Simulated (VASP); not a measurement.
# C in VASP: notebook, part 2 of 2

VASP 6.6.1. Earlier steps stand in the parts before.

**3. Single point, LDA**

This run uses another cell than the first one.

Contents of INCAR:

```
SYSTEM = C
ALGO = Normal
DIPOL = 0.5 0.5 0.500
EDIFF = 1E-6
ENCUT = 520
GGA = CA
GGA_COMPAT = .False.
IDIPOL = 3
ISIF = 2
ISMEAR = 0
LASPH = .True.
LCHARG = .False.
LDIPOL = .True.
LREAL = .False.
LWAVE = .False.
NBANDS = 11
NELM = 120
NELMDL = -8
PREC = Accurate
SIGMA = 0.05
```

Contents of KPOINTS:

```
k-points
0
Gamma
  15 15 1
  0 0 0
```

Contents of POSCAR:

```
C
1.0
    2.4444896870      0.0000000000      0.0000000000
    1.2222448430      2.1169901690      0.0000000000
    0.0000000000      0.0000000000     20.0000000000
C
2
Direct
    0.0000000000      0.0000000000      0.5000000000
    0.6666666667      0.6666666667      0.5000000000
```

Potentials or basis: VASP PAW LDA potentials, release 64 (C).

Run with:

```console
cat potpaw_LDA.64/C/POTCAR > POTCAR
mpirun -np 1 vasp_std > vasp.out
```

OUTCAR:

```text
SYSTEM = C
   EDIFF = 1E-6
   ENCUT = 520
   GGA = CA
   ISIF = 2
   ISMEAR = 0
   LASPH = .True.
   LREAL = .False.
   NELM = 120
   NELMDL = -8
   PREC = Accurate

 ion  position               nearest neighbor table
   1  0.000  0.000  0.500-   2 1.41   2 1.41   2 1.41
   2  0.667  0.667  0.500-   1 1.41   1 1.41   1 1.41

  LATTYP: Found a hexagonal cell.
 ALAT       =     2.4444896874
 C/A-ratio  =     8.1816667515

  Lattice vectors:

 A1 = (  -1.2222448430,  -2.1169901690,   0.0000000000)
 A2 = (   2.4444896870,   0.0000000000,   0.0000000000)
 A3 = (   0.0000000000,   0.0000000000,  20.0000000000)

Analysis of symmetry for initial positions (statically):
=====================================================================
 Subroutine PRICEL returns:
 Original cell was already a primitive cell.

 Routine SETGRP: Setting up the symmetry group for a
 hexagonal supercell.

 Subroutine GETGRP returns: Found 24 space group operations
 (whereof 12 operations were pure point group operations)
 out of a pool of 24 trial point group operations.

The static configuration has the point symmetry D_3h.
 The point group associated with its full space group is D_6h.

Analysis of symmetry for dynamics (positions and initial velocities):
=====================================================================
 Subroutine PRICEL returns:
 Original cell was already a primitive cell.

 Routine SETGRP: Setting up the symmetry group for a
 hexagonal supercell.

 Subroutine GETGRP returns: Found 24 space group operations
 (whereof 12 operations were pure point group operations)
 out of a pool of 24 trial point group operations.

The dynamic configuration has the point symmetry D_3h.
 The point group associated with its full space group is D_6h.

 Subroutine INISYM returns: Found 24 space group operations
 (whereof 12 operations are pure point group operations),
 and found     1 'primitive' translations

----------------------------------------------------------------------------------------

                                     Primitive cell

  volume of cell :     103.4992

  direct lattice vectors                    reciprocal lattice vectors
     2.444489687  0.000000000  0.000000000     0.409083338 -0.236184375  0.000000000
     1.222244843  2.116990169  0.000000000     0.000000000  0.472368750  0.000000000
     0.000000000  0.000000000 20.000000000     0.000000000  0.000000000  0.050000000

  length of vectors
     2.444489687  2.444489687 20.000000000     0.472368750  0.472368750  0.050000000

  position of ions in fractional coordinates (direct lattice)
     0.000000000  0.000000000  0.500000000
     0.666666667  0.666666667  0.500000000

  ion indices of the primitive-cell ions
   primitive index   ion index
                 1           1
                 2           2

----------------------------------------------------------------------------------------

 KPOINTS: k-points

Automatic generation of k-mesh.
 Grid dimensions read from file:
 generate k-points for:   15   15    1

 Generating k-lattice:

[... 43 lines left out ...]
   k-points           NKPTS =     27   k-points in BZ     NKDIM =     27   number of bands    NBANDS=     11
   number of dos      NEDOS =    301   number of ions     NIONS =      2
   total plane-waves  NPLWV =  48600
   dimension x,y,z NGX =    18 NGY =   18 NGZ =  150
   dimension x,y,z NGXF=    36 NGYF=   36 NGZF=  300
   ions per type =               2
   NGX,Y,Z   is equivalent  to a cutoff of  12.24, 12.24, 12.47 a.u.
   NGXF,Y,Z  is equivalent  to a cutoff of  24.48, 24.48, 24.94 a.u.
 SYSTEM =  C
   PREC   = accura    normal or accurate (medium, high low for compatibility)
   ISTART =      0    job   : 0-new  1-cont  2-samecut
   ICHARG =      2    charge: 1-file 2-atom 10-const
   ISPIN  =      1    spin polarized calculation?
   LNONCOLLINEAR =      F non collinear calculations
   LSORBIT =      F    spin-orbit coupling
   LASPH  =      T    aspherical Exc in radial PAW
   ENCUT  =  520.0 eV  38.22 Ry    6.18 a.u.   4.55  4.55 37.19*2*pi/ulx,y,z
   NELM   =    120;   NELMIN=  2; NELMDL= -8     # of ELM steps
   EDIFF  = 0.1E-05   stopping-criterion for ELM
   LREAL  =      F    real-space projection
   EDIFFG = 0.1E-04   stopping-criterion for IOM
   NSW    =      0    number of steps for IOM
   IBRION =     -1    ionic relax: 0-MD 1-quasi-New 2-CG
   NFREE  =      0    steps in history (QN), initial steepest desc. (CG)
   ISIF   =      2    stress and relaxation
   ISYM   =      2    0-nonsym 1-usesym 2-fastsym
   POTIM  = 0.5000    time-step for ionic-motion
   TEBEG  =    0.0;   TEEND  =   0.0 temperature during run
   PSTRESS=    0.0 pullay stress
   NELECT =       8.0000    total number of electrons
   NUPDOWN=      -1.0000    fix difference up-down
   EMIN   =  10.00;   EMAX   =-10.00  energy-range for DOS
   EFERMI =   0.00;   METHOD = LEGACY
   ISMEAR =     0;   SIGMA  =   0.05  broadening in eV -4-tet -1-fermi 0-gaus
   EFERMI_NEDOS =   21; number of points for ismear=-14 and -15
   IALGO  =     38    algorithm
   IMIX   =      4    mixing-type and parameters
     AMIX     =   0.40;   BMIX     =  1.00
     AMIX_MAG =   1.60;   BMIX_MAG =  1.00
  volume/ion in A,a.u.               =      51.75       349.22
  Fermi-wavevector in a.u.,A,eV,Ry     =   0.697363  1.317826  6.616727  0.486316
  Thomas-Fermi vector in A             =   1.780670
   LORBIT       =      0    0 simple, 1 ext, 2 COOP (PROOUT), +10 PAW based schemes
   GGA     = CA    functional components
   LHFCALC =     F    Hartree Fock is set to
   AEXX    =    0.0000 exact exchange contribution
   IVDW    =     0    specifies the selected vdW correction
   LEPSILON=     F    determine dielectric tensor
   LRPA    =     F    only Hartree local field effects (RPA)
 non-spin polarized calculation
 Gauss-broadening in eV      SIGMA  =   0.05
  energy-cutoff  :      520.00
  volume of cell :      103.50
 maximum number of plane-waves:      2832
   NGX =  9   NGY =  9   NGZ = 75

 number of electron       7.9999997 magnetization

 dipolmoment           0.000000      0.000000     -0.000000 electrons x Angstroem

 Free energy of the ion-electron system (eV)
  ---------------------------------------------------
  ext. energy  EPLUGINS =         0.00000000
  ---------------------------------------------------
  free energy    TOTEN  =       -20.17292492 eV

  energy without entropy =      -20.17242342  energy(sigma->0) =      -20.17267417

 E-fermi :  -2.9249     XC(G=0):  -2.2272

 val. band max:       -2.9248571641   @ k =  -0.3333   0.3333   0.0000
 cond. band min:      -2.9248571548   @ k =  -0.3333   0.3333   0.0000
 fundamental gap:      0.0000000093
 Fermi energy:        -2.9248571594

 k-point     1 :       0.0000    0.0000    0.0000
  band No.  band energies     occupation
      1     -22.4333      2.00000
      2     -10.7427      2.00000
      3      -5.9528      2.00000
      4      -5.9528      2.00000
      5       0.4027      0.00000
      6       1.3670      0.00000
      7       1.6922      0.00000
      8       2.6139      0.00000
      9       3.0159      0.00000
     10       5.3192      0.00000
     11       5.5051      0.00000
[... 309 lines left out ...]
 k-point    24 :      -0.4000    0.2000    0.0000
  band No.  band energies     occupation
      1     -16.4455      2.00000
      2     -15.6399      2.00000
      3     -11.8425      2.00000
      4      -4.4548      2.00000
      5      -1.6281      0.00000
      6       8.1788      0.00000
      7       8.3018      0.00000
      8       9.1265      0.00000
      9       9.2894      0.00000
     10      10.5885      0.00000
     11      11.0449      0.00000

 [... further k-points ...]

------------------------ aborting loop because EDIFF is reached ----------------------------------------

 vacuum level on the upper side and lower side of the slab       (xc-potential included)        -0.141        -0.141

  FORCE on cell =-STRESS in cart. coord.  units (eV):
  Direction    XX          YY          ZZ          XY          YZ          ZX
  --------------------------------------------------------------------------------------
  -------------------------------------------------------------------------------------
  Total        0.1521048      0.1521048     -0.0140845     -0.0000000      0.0000000     -0.0000000
  in kB        2.3545957      2.3545957     -0.2180288     -0.0000000      0.0000000     -0.0000000
  external PRESSURE =       1.4970542 kB  Pullay stress =       0.0000000 kB

 VOLUME and BASIS-vectors are now :
 -----------------------------------------------------------------------------
  energy-cutoff  :      520.00
  volume of cell :      103.50
      direct lattice vectors                 reciprocal lattice vectors
     2.444489687  0.000000000  0.000000000     0.409083338 -0.236184375  0.000000000
     1.222244843  2.116990169  0.000000000     0.000000000  0.472368750  0.000000000
     0.000000000  0.000000000 20.000000000     0.000000000  0.000000000  0.050000000

 POSITION                                       TOTAL-FORCE (eV/Angst)
 -----------------------------------------------------------------------------------
      0.00000      0.00000     10.00000        -0.000000      0.000000      0.000000
      2.44449      1.41133     10.00000         0.000000      0.000000      0.000000
 -----------------------------------------------------------------------------------
    total drift:                               -0.000000     -0.000000      0.000000

  FREE ENERGIE OF THE ION-ELECTRON SYSTEM (eV)
  ---------------------------------------------------
  free  energy   TOTEN  =       -20.1729249214 eV

  energy  without entropy=      -20.1724234195  energy(sigma->0) =      -20.17267417

 vacuum level on the upper side and lower side of the slab         1.460         1.460
```

Wall time 35 s (1 thread of Intel Xeon 8481C, shared host); peak memory 0.17 GiB.

Results:

| Quantity | Value |
| --- | --- |
| Free energy | -20.1729 eV |
| Band gap on the k mesh | zero (filled and empty bands touch) |

Levels at points of the mesh, in eV from the Fermi level:
```
           k point  band 1  band 2  band 3  band 4  band 5  band 6  band 7  band 8  band 9
(0.00, 0.00, 0.00)  -19.51   -7.82   -3.03   -3.03    3.33    4.29    4.62    5.54    5.94
```

**4. Single point, PBE**

This run uses another cell than the first one.

Contents of INCAR:

```
SYSTEM = C
PREC = Accurate
ENCUT = 520
EDIFF = 1E-6
ISMEAR = 0
SIGMA = 0.05
LREAL = .FALSE.
LASPH = .TRUE.
NELM = 120
ALGO = Normal
ISIF = 2
LWAVE = .FALSE.
LCHARG = .FALSE.
LDIPOL = .TRUE.
IDIPOL = 3
DIPOL = 0.5 0.5 0.500
GGA = PE
NBANDS = 11
GGA_COMPAT = .FALSE.
NELMDL = -8
```

Contents of KPOINTS:

```
Automatic mesh
0
G
  15 15 1
  0 0 0
```

Contents of POSCAR:

```
C
1.0
    2.4600000000      0.0000000000      0.0000000000
    1.2300000000      2.1304224900      0.0000000000
    0.0000000000      0.0000000000     20.0356666750
C
2
Direct
    0.0000000000      0.0000000000      0.4995549602
    0.6666666670      0.6666666670      0.5004450398
```

Potentials or basis: VASP PAW PBE potentials, release 64 (C).

Run with:

```console
cat potpaw_PBE.64/C/POTCAR > POTCAR
mpirun -np 1 vasp_std > vasp.out
```

Wall time 44 s (1 thread of Intel Xeon 8481C, shared host); peak memory 0.2 GiB.

Results (log left out):

```
Free energy            : -18.4444 eV
Largest force          : 0.298 eV/Å
Band gap on the k mesh : zero (filled and empty bands touch)
```

Forces in eV/Å, atoms in the order of the input:
```
C    0.000  0.000  0.298
C    0.000  0.000 -0.298
```

Levels at points of the mesh, in eV from the Fermi level:
```tsv
k point	band 2	band 3	band 4	band 5	band 6	band 7
(0.00, 0.00, 0.00)	-7.66	-3.04	-3.04	3.24	4.04	4.38
```

**5. Summary**

```tsv
level	potentials or basis	cell	gap on the mesh (eV)
PBE+D3(BJ)	VASP PAW PBE potentials, release 64 (C)	a = 2.467, b = 2.467, c = 20.000 Å, angles 90.0, 90.0, 60.0°, 2 atoms, atomic positions A	none
LDA	VASP PAW LDA potentials, release 64 (C)	a = 2.444, b = 2.444, c = 20.000 Å, angles 90.0, 90.0, 60.0°, 2 atoms, atomic positions A	none
PBE	VASP PAW PBE potentials, release 64 (C)	a = 2.460, b = 2.460, c = 20.036 Å, angles 90.0, 90.0, 60.0°, 2 atoms, atomic positions B	none
```

Alike in all rows: task single point; no spin polarisation; k mesh 15 × 15 × 1; cutoff (eV) 520; smearing gaussian 0.05 eV.

Total energies depend on the potentials used, so only differences within one code and one set of settings carry meaning.
